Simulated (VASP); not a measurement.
NaTlO, 6 atoms in the cell. Symmetry: P6_3mc, No. 186, hexagonal system. The conventional cell has a = 3.484 Å, b = 3.484 Å, c = 11.395 Å, α = 90.00°, β = 90.00°, γ = 120.00°. Within 3.0 Å of Na (site symmetry 3m) lie 3 O at 2.29 Å. Tl (site symmetry 3m) has 3 O at 2.47 Å and 4 Na at 3.17 to 3.23 Å within 3.3 Å. Within 3.0 Å of O (site symmetry 3m) lie 3 Na at 2.29 Å and 3 Tl at 2.47 Å. 

| Quantity | Value |
| --- | --- |
| Program | VASP 6.6.1 |
| Task | single point |
| Functional | LDA |
| Potentials or basis | VASP PAW LDA potentials, release 64 (Na_pv, Tl_d, O) |
| Cutoff | 520 eV |
| k mesh | 6 × 6 × 2 |
| Occupations | gaussian, width 0.01 eV |
| Spin | no spin polarisation |
| Dipole correction | no |
| Further INCAR settings | ALGO = Normal; EDIFF = 1e-06; NBANDS = 35 |

Potentials or basis: VASP PAW LDA potentials, release 64 (Na_pv, Tl_d, O).

Run with:

```bash
$ cat potpaw_LDA.64/Na_pv/POTCAR potpaw_LDA.64/Tl_d/POTCAR potpaw_LDA.64/O/POTCAR > POTCAR
$ mpirun -np 1 vasp_std > vasp.out
```

Hardware: 1 thread of Intel Xeon 8481C, on a shared host.

Question: How long does it take, and how much memory?

Answer: Run time: 62 s on 1 thread of Intel Xeon 8481C, with other jobs on the host, peak memory 0.23 GiB. Counts: scf iterations 14, k points 14.
